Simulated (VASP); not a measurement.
Crystal: VSi16.

```xyz
17
Lattice="0.0000 5.4370 5.4370 5.4370 0.0000 5.4370 5.4370 5.4370 0.0000" Properties=species:S:1:pos:R:3 pbc="T T T"
V     2.7185    2.7185    2.7185
Si    5.4370    5.4370   10.8740
Si    8.1555    8.1555   10.8552
Si    8.1555   10.8552    8.1555
Si    5.4558    8.1555    8.1555
Si   10.8552    8.1555    8.1555
Si    8.1555    5.4558    8.1555
Si    8.1555    8.1555    5.4558
Si    5.4370    5.4370    5.4370
Si    1.3074    1.3074    1.3074
Si    4.1296    4.1296    1.3074
Si    4.1296    1.3074    4.1296
Si    6.7852    4.0888    4.0888
Si    1.3074    4.1296    4.1296
Si    4.0888    6.7852    4.0888
Si    4.0888    4.0888    6.7852
Si    6.7852    6.7852    6.7852
```

Base run:

| Property | Result |
| --- | --- |
| Program | VASP 6.6.1 |
| Functional | PBEsol |
| Potentials or basis | VASP PAW PBE potentials, release 64 (V_sv, Si) |
| Cutoff | 520 eV |
| k mesh | 3 × 3 × 3 |
| Occupations | gaussian, width 0.05 eV |
| Spin | collinear spin, ferromagnetic start |
| Starting moments | [2.5, 0.0, 0.0, 0.0, 0.0, 0.0, 0.0, 0.0, 0.0, 0.0, 0.0, 0.0, 0.0, 0.0, 0.0, 0.0, 0.0] μB |
| Fixed moment | 2.5 μB |
| Hubbard terms | V d U = 3.0 eV |

Its results: pressure 1.3 GPa; net moment 2.50 μB per cell; site moments V +2.28; Si +0.02, +0.00, -0.01 (each value once) μB; largest force 0.239 eV/Å.

Q: The run is repeated on the same cell with these changes: fixed moment from 2.5 μB to none; moments at the start from [2.5, 0.0, 0.0, 0.0, 0.0, 0.0, 0.0, 0.0, to [2.41, 0.02, 0.01, 0.01, 0.01, 0.01, 0.0. What comes out?

A: Pressure 1.5 GPa; net moment 3.74 μB per cell; site moments V +2.52; Si +0.01, +0.00, -0.00 (each value once) μB; largest force 0.080 eV/Å.

Caveats: the PAW data sets were made with another functional, which shifts forces and pressure a little; the U is typed as a test and isn't derived for this compound; the total moment is fixed, so each spin has its own Fermi level and the state may be an excited one (at least some runs).

Timing: of two timed runs behind this (PBEsol+U single point; inputs of 17 atoms), the shorter took 3.7 min of wall time and the longer 4.6 min, on one MPI rank of Intel Xeon 6975P-C (Granite Rapids). Launch command: `mpirun -np 1 vasp_std > vasp.out`. The hosts were shared with other jobs.
